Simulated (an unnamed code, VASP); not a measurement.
SnO2: VASP beside the unnamed code

```xyz
3
Lattice="1.6171 0.9336 4.8006 -1.6171 0.9336 4.8006 0.0000 -1.8673 4.8006" Properties=species:S:1:pos:R:3 pbc="T T T"
Sn    0.0000    0.0000    7.2009
O     0.0000    0.0000   10.9861
O     0.0000    0.0000    3.4157
```

Alike in both runs: task relaxation of cell and atoms; functional LDA; k mesh 8 × 8 × 8; occupations fermi-dirac, width 0.05 eV; no spin polarisation.

|  | VASP | unnamed code |
| --- | --- | --- |
| version | VASP 6.6.1 | unnamed code |
| potentials or method | VASP PAW LDA potentials, release 64 (Sn_d, O), cutoff 600 eV | all-electron LAPW, scalar-relativistic |

|  | VASP | unnamed code | unnamed code less VASP |
| --- | --- | --- | --- |
| relaxed volume (Å³/atom) | 12.07 | 12.13 | +0.061 |
| relaxed length of the cell vector where the two differ most in proportion (Å) | 4.445 | 4.483 | +0.0377 |

LDA's correlation is that of Perdew and Zunger in VASP and of Perdew and Wang (1992) in the unnamed code. The unnamed code ran all-electron here, and VASP with PAW potentials.

Noted on VASP's run: the volume moved by over 15 %. Noted on the unnamed code's run: the k mesh is thin for a metal, which can move the energy by tens of meV per atom; the volume moved by over 15 %.

Time and hardware:

- unnamed code: 63 s of wall time on 2 threads of an Arm Neoverse V2, started by `dft run input.yaml --threads 2 --pin off --max-ram 6144MiB --backend cpu --events-out ev --progress --plain --runs-dir out`.

Each run was timed once on a host shared with other jobs, which can slow it. The unnamed code's time covers its whole relaxation, of 10 steps. The unnamed code was a development build. These times show the scale of the cost.
